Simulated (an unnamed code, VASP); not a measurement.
# VN in VASP and in the unnamed code

```
V N
1.0
     0.00000    2.09116    2.09116
     2.09116    0.00000    2.09116
     2.09116    2.09116    0.00000
V N
1 1
Direct
  0.00000 0.00000 0.00000
  0.50000 0.50000 0.50000
```

Change from the starting cell: volume scaled by 1.04, PAW files.

Alike in both runs: task electric field gradients; functional PBE; k mesh 14 × 14 × 14; occupations fermi-dirac, width 0.08 eV; collinear spin.

|  | VASP | unnamed code |
| --- | --- | --- |
| version | VASP 6.6.1 | unnamed code |
| potentials or method | VASP PAW PBE potentials, release 64 (V_sv, N) | PAW with the unnamed code's default frozen-core files, scalar-relativistic |
| plane-wave cutoff (eV) | 520 | 420 |
| valence electrons in the cell | 18 | 18 |

The unnamed code gave:

* pressure (GPa): -13.2
* net moment per atom (μB): 0.00

Question: Which values does VASP return?

Answer: Pressure (GPa): -12.6; net moment per atom (μB): 0.00.

The unnamed code's warnings: seeded moment not kept.

Cost of the runs:

|  | VASP | unnamed code |
| --- | --- | --- |
| wall time | not given | 7 s |
| run on | 1 core | 1 thread |
| processor | Intel Xeon 8259CL | Arm Neoverse V1 |
| launch command | `mpirun -np 1 vasp_std > vasp.out` | `dft run input.yaml --threads 1 --pin off --max-ram 3072MiB --backend cpu --events-out ev --progress --plain --runs-dir out` |

Each run was timed once on a host shared with other jobs, which can slow it. A run may also have computed things that aren't shown. The unnamed code was a development build. These times show the scale of the cost.
